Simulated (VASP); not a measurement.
# TiN (Fm-3m) in VASP: single point with LDA

Aim: the single point of TiN with LDA.

All numbers are computed with VASP 6.6.1; they aren't measurements. Logs are shortened: lines on timing, memory, paths and dates and some standing lists are left out, and cuts for length are marked.

### Step 1. The cell of the first run

The structure is cubic, space group Fm-3m (No. 225). Conventional cell: a = 4.173 Å, b = 4.173 Å, c = 4.173 Å, α = 90.00°, β = 90.00°, γ = 90.00°. Ti (site symmetry m-3m) has 6 N at 2.09 Å within 2.8 Å. N (site symmetry m-3m) has 6 Ti at 2.09 Å within 2.8 Å.

### Step 2. Single point, LDA

INCAR

```
SYSTEM = TiN
PREC     = Accurate       ! precision mode
ENCUT    = 600            ! plane-wave cutoff, eV
EDIFF    = 1E-6           ! SCF threshold, eV
ISMEAR   = -1             ! smearing method
SIGMA    = 0.15           ! smearing width, eV
LREAL    = .FALSE.        ! projectors in reciprocal space
LASPH    = .TRUE.         ! aspherical terms in the spheres
NELM     = 120            ! most SCF steps
ALGO     = Normal         ! electronic algorithm
ISIF     = 2              ! what is computed and relaxed
LWAVE    = .FALSE.        ! write WAVECAR
LCHARG   = .FALSE.        ! write CHGCAR
GGA      = CA             ! functional
NBANDS   = 16             ! bands
GGA_COMPAT= .FALSE.
```

KPOINTS

```
regular mesh
0
G
  16 16 16
  0 0 0
```

POSCAR

```
TiN
1.0
    0.0000000000      2.0865879584      2.0865879584
    2.0865879584      0.0000000000      2.0865879584
    2.0865879584      2.0865879584      0.0000000000
Ti N
1 1
Direct
    0.0000000000      0.0000000000      0.0000000000
    0.5000000000      0.5000000000      0.5000000000
```

Potentials or basis: VASP PAW LDA potentials, release 64 (Ti_sv, N).

The run is started by

```bash
cat potpaw_LDA.64/Ti_sv/POTCAR potpaw_LDA.64/N/POTCAR > POTCAR
mpirun -np 1 vasp_std > vasp.out
```

OUTCAR:

```text
SYSTEM = TiN
   PREC = Accurate
   ENCUT = 600
   EDIFF = 1E-6
   ISMEAR = -1
   LREAL = .FALSE.
   LASPH = .TRUE.
   NELM = 120
   ISIF = 2
   GGA = CA

 ion  position               nearest neighbor table
   1  0.000  0.000  0.000-   2 2.09   2 2.09   2 2.09   2 2.09   2 2.09   2 2.09
   2  0.500  0.500  0.500-   1 2.09   1 2.09   1 2.09   1 2.09   1 2.09   1 2.09

  LATTYP: Found a face centered cubic cell.
 ALAT       =     4.1731759168

  Lattice vectors:

 A1 = (   0.0000000000,   2.0865879584,   2.0865879584)
 A2 = (   2.0865879584,   0.0000000000,   2.0865879584)
 A3 = (   2.0865879584,   2.0865879584,   0.0000000000)

Analysis of symmetry for initial positions (statically):
=====================================================================
 Subroutine PRICEL returns:
 Original cell was already a primitive cell.

 Routine SETGRP: Setting up the symmetry group for a
 face centered cubic supercell.

 Subroutine GETGRP returns: Found 48 space group operations
 (whereof 48 operations were pure point group operations)
 out of a pool of 48 trial point group operations.

The static configuration has the point symmetry O_h .

Analysis of symmetry for dynamics (positions and initial velocities):
=====================================================================
 Subroutine PRICEL returns:
 Original cell was already a primitive cell.

 Routine SETGRP: Setting up the symmetry group for a
 face centered cubic supercell.

 Subroutine GETGRP returns: Found 48 space group operations
 (whereof 48 operations were pure point group operations)
 out of a pool of 48 trial point group operations.

The dynamic configuration has the point symmetry O_h .

 Subroutine INISYM returns: Found 48 space group operations
 (whereof 48 operations are pure point group operations),
 and found     1 'primitive' translations

----------------------------------------------------------------------------------------

                                     Primitive cell

  volume of cell :      18.1694

  direct lattice vectors                    reciprocal lattice vectors
     0.000000000  2.086587958  2.086587958    -0.239625652  0.239625652  0.239625652
     2.086587958  0.000000000  2.086587958     0.239625652 -0.239625652  0.239625652
     2.086587958  2.086587958  0.000000000     0.239625652  0.239625652 -0.239625652

  length of vectors
     2.950880990  2.950880990  2.950880990     0.415043804  0.415043804  0.415043804

  position of ions in fractional coordinates (direct lattice)
     0.000000000  0.000000000  0.000000000
     0.500000000  0.500000000  0.500000000

  ion indices of the primitive-cell ions
   primitive index   ion index
                 1           1
                 2           2

----------------------------------------------------------------------------------------

 KPOINTS: regular mesh

Automatic generation of k-mesh.
 Grid dimensions read from file:
 generate k-points for:   16   16   16

 Generating k-lattice:

  Cartesian coordinates                     Fractional coordinates (reciprocal lattice)
    -0.014976603  0.014976603  0.014976603     0.062500000  0.000000000  0.000000000
     0.014976603 -0.014976603  0.014976603     0.000000000  0.062500000  0.000000000
     0.014976603  0.014976603 -0.014976603     0.000000000  0.000000000  0.062500000

  Length of vectors
     0.025940238  0.025940238  0.025940238

  Shift w.r.t. Gamma in fractional coordinates (k-lattice)
     0.000000000  0.000000000  0.000000000

 Subroutine IBZKPT returns following result:
 ===========================================

 Found    145 irreducible k-points:

 Following reciprocal coordinates:
            Coordinates               Weight
  0.000000  0.000000  0.000000      1.000000
  0.062500  0.000000  0.000000      8.000000
  0.125000  0.000000  0.000000      8.000000
  0.187500  0.000000  0.000000      8.000000
  0.250000  0.000000  0.000000      8.000000
  0.312500  0.000000  0.000000      8.000000
[... 16 lines left out ...]
 -0.125000  0.062500  0.000000     24.000000
 -0.062500  0.062500  0.000000     12.000000
 [... further k-points ...]
   k-points           NKPTS =    145   k-points in BZ     NKDIM =    145   number of bands    NBANDS=     16
   number of dos      NEDOS =    301   number of ions     NIONS =      2
   total plane-waves  NPLWV =  13824
   dimension x,y,z NGX =    24 NGY =   24 NGZ =   24
   dimension x,y,z NGXF=    48 NGYF=   48 NGZF=   48
   ions per type =               1   1
   NGX,Y,Z   is equivalent  to a cutoff of  13.52, 13.52, 13.52 a.u.
   NGXF,Y,Z  is equivalent  to a cutoff of  27.04, 27.04, 27.04 a.u.
 SYSTEM =  TiN
   PREC   = accura    normal or accurate (medium, high low for compatibility)
   ISTART =      0    job   : 0-new  1-cont  2-samecut
   ICHARG =      2    charge: 1-file 2-atom 10-const
   ISPIN  =      1    spin polarized calculation?
   LNONCOLLINEAR =      F non collinear calculations
   LSORBIT =      F    spin-orbit coupling
   LASPH  =      T    aspherical Exc in radial PAW
   ENCUT  =  600.0 eV  44.10 Ry    6.64 a.u.   5.89  5.89  5.89*2*pi/ulx,y,z
   NELM   =    120;   NELMIN=  2; NELMDL= -5     # of ELM steps
   EDIFF  = 0.1E-05   stopping-criterion for ELM
   LREAL  =      F    real-space projection
   EDIFFG = 0.1E-04   stopping-criterion for IOM
   NSW    =      0    number of steps for IOM
   IBRION =     -1    ionic relax: 0-MD 1-quasi-New 2-CG
   NFREE  =      0    steps in history (QN), initial steepest desc. (CG)
   ISIF   =      2    stress and relaxation
   ISYM   =      2    0-nonsym 1-usesym 2-fastsym
   POTIM  = 0.5000    time-step for ionic-motion
   TEBEG  =    0.0;   TEEND  =   0.0 temperature during run
   PSTRESS=    0.0 pullay stress
   NELECT =      17.0000    total number of electrons
   NUPDOWN=      -1.0000    fix difference up-down
   EMIN   =  10.00;   EMAX   =-10.00  energy-range for DOS
   EFERMI =   0.00;   METHOD = LEGACY
   ISMEAR =    -1;   SIGMA  =   0.15  broadening in eV -4-tet -1-fermi 0-gaus
   EFERMI_NEDOS =   21; number of points for ismear=-14 and -15
   IALGO  =     38    algorithm
   IMIX   =      4    mixing-type and parameters
     AMIX     =   0.40;   BMIX     =  1.00
     AMIX_MAG =   1.60;   BMIX_MAG =  1.00
  volume/ion in A,a.u.               =       9.08        61.31
  Fermi-wavevector in a.u.,A,eV,Ry     =   1.601196  3.025821 34.882998  2.563828
  Thomas-Fermi vector in A             =   2.698212
   LORBIT       =      0    0 simple, 1 ext, 2 COOP (PROOUT), +10 PAW based schemes
   GGA     = CA    functional components
   LHFCALC =     F    Hartree Fock is set to
   AEXX    =    0.0000 exact exchange contribution
   IVDW    =     0    specifies the selected vdW correction
   LEPSILON=     F    determine dielectric tensor
   LRPA    =     F    only Hartree local field effects (RPA)
 non-spin polarized calculation
  energy-cutoff  :      600.00
  volume of cell :       18.17
 maximum number of plane-waves:       620
   NGX = 11   NGY = 11   NGZ = 11

 number of electron      16.9999996 magnetization

 Free energy of the ion-electron system (eV)
  ---------------------------------------------------
  ext. energy  EPLUGINS =         0.00000000
  ---------------------------------------------------
  free energy    TOTEN  =       -21.70159247 eV

  energy without entropy =      -21.64363126  energy(sigma->0) =      -21.67261186

 E-fermi :  11.8311     XC(G=0): -13.6408

 val. band max:       11.8310407123   @ k =   0.1250   0.0000   0.0000
 cond. band min:      11.8347440947   @ k =  -0.3750   0.4375   0.1875
 fundamental gap:      0.0037033823
 Fermi energy:        11.8311200331

 k-point     1 :       0.0000    0.0000    0.0000
  band No.  band energies     occupation
      1     -45.2175      2.00000
      2     -21.5343      2.00000
      3     -21.5343      2.00000
      4     -21.5343      2.00000
      5      -5.2735      2.00000
      6       9.7942      2.00000
[... 8 lines left out ...]
     15      25.1790      0.00000
     16      32.3197      0.00000

 k-point     2 :       0.0625    0.0000    0.0000
  band No.  band energies     occupation
      1     -45.2127      2.00000
      2     -21.5666      2.00000
      3     -21.5369      2.00000
      4     -21.5369      2.00000
      5      -5.1889      2.00000
      6       9.3189      2.00000
[... 8 lines left out ...]
     15      25.2660      0.00000
     16      32.1887      0.00000

 k-point     3 :       0.1250    0.0000    0.0000
  band No.  band energies     occupation
      1     -45.1989      2.00000
      2     -21.6577      2.00000
      3     -21.5442      2.00000
      4     -21.5442      2.00000
      5      -4.9434      2.00000
      6       8.3616      2.00000
[... 8 lines left out ...]
     15      25.4102      0.00000
     16      31.8096      0.00000

 k-point     4 :       0.1875    0.0000    0.0000
  band No.  band energies     occupation
      1     -45.1783      2.00000
      2     -21.7917      2.00000
      3     -21.5551      2.00000
      4     -21.5551      2.00000
      5      -4.5612      2.00000
      6       7.2652      2.00000
[... 8 lines left out ...]
     15      25.3799      0.00000
     16      31.0390      0.00000
[... 324 lines left out ...]
 k-point    22 :      -0.1875    0.0625    0.0000
  band No.  band energies     occupation
      1     -45.1669      2.00000
      2     -21.8474      2.00000
      3     -21.5897      2.00000
      4     -21.5486      2.00000
      5      -4.3590      2.00000
      6       6.7402      2.00000
[... 8 lines left out ...]
     15      25.3423      0.00000
     16      29.8641      0.00000

 k-point    23 :      -0.1250    0.0625    0.0000
  band No.  band energies     occupation
      1     -45.1888      2.00000
      2     -21.7107      2.00000
      3     -21.5723      2.00000
      4     -21.5394      2.00000
      5      -4.7659      2.00000
      6       7.7495      2.00000
[... 8 lines left out ...]
     15      25.4667      0.00000
     16      30.7569      0.00000

 k-point    24 :      -0.0625    0.0625    0.0000
  band No.  band energies     occupation
      1     -45.2049      2.00000
      2     -21.6113      2.00000
      3     -21.5538      2.00000
      4     -21.5353      2.00000
      5      -5.0521      2.00000
      6       8.6708      2.00000
[... 8 lines left out ...]
     15      25.3789      0.00000
     16      31.5633      0.00000

 [... further k-points ...]
[... 5 lines left out ...]
  --------------------------------------------------------------------------------------
  -------------------------------------------------------------------------------------
  Total        0.1096712      0.1096712      0.1096712     -0.0000000      0.0000000      0.0000000
  in kB        9.6708131      9.6708131      9.6708131     -0.0000000      0.0000000      0.0000000
  external PRESSURE =       9.6708131 kB  Pullay stress =       0.0000000 kB

 VOLUME and BASIS-vectors are now :
 -----------------------------------------------------------------------------
  energy-cutoff  :      600.00
  volume of cell :       18.17
      direct lattice vectors                 reciprocal lattice vectors
     0.000000000  2.086587958  2.086587958    -0.239625652  0.239625652  0.239625652
     2.086587958  0.000000000  2.086587958     0.239625652 -0.239625652  0.239625652
     2.086587958  2.086587958  0.000000000     0.239625652  0.239625652 -0.239625652

 POSITION                                       TOTAL-FORCE (eV/Angst)
 -----------------------------------------------------------------------------------
      0.00000      0.00000      0.00000         0.000000      0.000000      0.000000
      2.08659      2.08659      2.08659        -0.000000      0.000000     -0.000000
 -----------------------------------------------------------------------------------
    total drift:                                0.000000     -0.000000     -0.000000

  FREE ENERGIE OF THE ION-ELECTRON SYSTEM (eV)
  ---------------------------------------------------
  free  energy   TOTEN  =       -21.7015924679 eV

  energy  without entropy=      -21.6436312562  energy(sigma->0) =      -21.67261186
```

Run time: 34 s. Hardware: 1 thread of Intel Xeon 8481C, shared host; peak memory 0.17 GiB.

What came out:

```
Free energy            : -21.7016 eV
Pressure               : 1.0 GPa
Band gap on the k mesh : zero (an odd number of electrons rules out a gap without spin polarisation)
```

Caveat: an odd number of electrons without spin polarisation forces a metal; a magnetic or distorted state may lie lower.
